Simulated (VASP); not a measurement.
Input of a VASP 6.6.1 run:

File INCAR:

```
PREC = Accurate
ENCUT = 1340
EDIFF = 1E-6
ISMEAR = 0
SIGMA = 0.01
LREAL = False
LASPH = True
NELM = 120
ALGO = Normal
ISIF = 2
LWAVE = False
LCHARG = True
GGA = CA
LELF = True
LVHAR = True
NBANDS = 26
GGA_COMPAT = False
```

KPOINTS

```
Automatic mesh
0
Gamma
  12 12 6
```

The input POSCAR:

```
ZnO
1.0
    3.2353522132      0.0000000000      0.0000000000
   -1.6176761066      2.8018972068      0.0000000000
    0.0000000000      0.0000000000      5.2109131292
Zn O
2 2
Direct
    0.3333333333      0.6666666667      0.4996551084
    0.6666666667      0.3333333333     -0.0003448916
    0.6666666667      0.3333333333      0.3793548916
    0.3333333333      0.6666666667      0.8793548916
```

Potentials or basis: VASP PAW LDA potentials, release 64 (Zn, O_h).

Launch:

```sh
$ cat potpaw_LDA.64/Zn/POTCAR potpaw_LDA.64/O_h/POTCAR > POTCAR
$ mpirun -np 1 vasp_std > vasp.out
```

What does it give for the largest force?

0.010 eV/Å.

Estimate the pressure.

-5.2 GPa.

Estimate the band gap on the k mesh.

0.75 eV.

Stress tensor (GPa, compression positive):
```
-5.28  0.00  0.00
 0.00 -5.28  0.00
 0.00  0.00 -4.96
```

Caveat: the cell stands under tension; semilocal functionals underestimate gaps, and a narrow one can read as zero. Expect the measured gap to be larger: semilocal functionals such as LDA lack the derivative discontinuity.

Time and hardware: the LDA single point behind this (4 atoms in its input) took 5.7 min of wall time on one MPI rank of Intel Xeon Platinum 8259CL (Skylake/Cascade Lake). The host was shared, so the time is rough.
